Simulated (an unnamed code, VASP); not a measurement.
Two plane-wave programs on ZrS2

Contents of INCAR:

```
ALGO = Normal
DIPOL = 0.5 0.5 0.500
EDIFF = 1E-6
ENCUT = 400
GGA = PE
GGA_COMPAT = F
IDIPOL = 3
ISIF = 2
ISMEAR = 0
IVDW = 12
LASPH = T
LCHARG = F
LDIPOL = T
LREAL = F
LWAVE = F
NBANDS = 19
NELM = 120
NELMDL = -8
PREC = Accurate
SIGMA = 0.02
```

The input KPOINTS:

```
k-points
0
Gamma
  9 9 1
```

POSCAR

```
ZrS2
1.0
    3.6010000000      0.0000000000      0.0000000000
   -1.8005000000      3.1185574790      0.0000000000
    0.0000000000      0.0000000000     32.0000000000
Zr S
1 2
Direct
    0.0000000000      0.0000000000      0.5000000000
    0.3333333333      0.6666666667      0.5460468750
    0.3333333333      0.6666666667      0.4539531250
```

Input for the unnamed code:

```yaml
crystal:
  lattice:
    - [3.601, 0.0, 0.0]
    - [-1.8005, 3.118557479, 0.0]
    - [0.0, 0.0, 32.0]
  atoms:
    - { symbol: Zr, position: [0.0, 0.0, 0.5] }
    - { symbol: S, position: [0.3333333333, 0.6666666667, 0.546046875] }
    - { symbol: S, position: [0.3333333333, 0.6666666667, 0.453953125] }
  periodic: [true, true, false]
basis:
  ecutwfc: 420
kpoints:
  mp_grid: { grid: [9, 9, 1] }
hamiltonian:
  xc: pbe
  pseudopotentials: { kind: paw, paw: { folder: soft_1 } }
  dispersion: d3bj
scf:
  occupations: { method: gaussian, width: 0.02 }
output:
  forces: true
  stress: true
  eigenvalues: true
```

Alike in both runs: task single point; functional PBE; dispersion D3(BJ); k mesh 9 × 9 × 1; occupations gaussian, width 0.02 eV; no spin polarisation.

```csv
,VASP,unnamed code
version,VASP 6.6.1,unnamed code
potentials or method,"VASP PAW PBE potentials, release 64 (Zr_sv, S), cutoff 400 eV","scalar-relativistic, plane waves, PAW"
valence electrons in the cell,24,24
```

The unnamed code gave:

| Property | Result |
| --- | --- |
| gap on the k mesh at the Fermi level (eV) | 0.78 |
| least direct gap on the mesh (eV) | 0.96 |
| rms of the force components (eV/Å) | 0.657 |

Question: Estimate VASP's values.

Answer: gap on the k mesh at the Fermi level (eV): 0.79; least direct gap on the mesh (eV): 0.97; rms of the force components (eV/Å): 0.657.

Atom by atom the forces differ by 0.000 eV/Å (rms over components).

How long it took:

- unnamed code: 6.3 s of wall time on 1 thread of an AMD EPYC 7R43 (Zen 3), started by `dft run input.yaml --threads 1 --pin off --max-ram 3072MiB --backend cpu --events-out ev --progress --plain --runs-dir out`.

Each run was timed once on a shared host, so it is rough. A run may also have computed things that aren't shown. The unnamed code was a development build.
